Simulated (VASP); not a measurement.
**C: single point with r2SCAN**

Crystal: C.

```
C
1.0
    -1.18409    1.18409    1.18409
     1.18409   -1.18409    1.18409
     1.18409    1.18409   -1.18409
C
1
Cartesian
  0.0000 0.0000 0.0000
```

| Quantity | Value |
| --- | --- |
| Program | VASP 6.6.1 |
| Task | single point |
| Functional | r2SCAN |
| Potentials or basis | VASP PAW PBE potentials, release 64 (C) |
| Cutoff | 660 eV |
| k mesh | 16 × 16 × 16 |
| Occupations | fermi-dirac, width 0.03 eV |
| Spin | no spin polarisation |
| Dipole correction | no |
| Further INCAR settings | ALGO = Normal; EDIFF = 1e-06; NBANDS = 8 |

```json
{
  "Pressure": "3.1 GPa",
  "Band gap on the k mesh": "zero (bands 2 and 3 overlap by 14.97 eV)"
}
```

Levels at points of the mesh, in eV from the Fermi level:
```
           k point  band 1  band 2  band 3  band 4  band 5
(0.00, 0.00, 0.00)  -20.87    9.85    9.85    9.85   34.65
(0.50, 0.00, 0.00)   -9.32   -9.31    4.77    8.38   22.97
(0.50, 0.50, 0.50)   -1.68   -1.68   -1.68    0.47   12.83
```

Run time: 26 s on 1 thread of Intel Xeon 8481C, on a shared host, peak memory 0.12 GiB.

Caveat: the cell stands under pressure; the PAW data sets were made with another functional, which shifts forces and pressure a little.
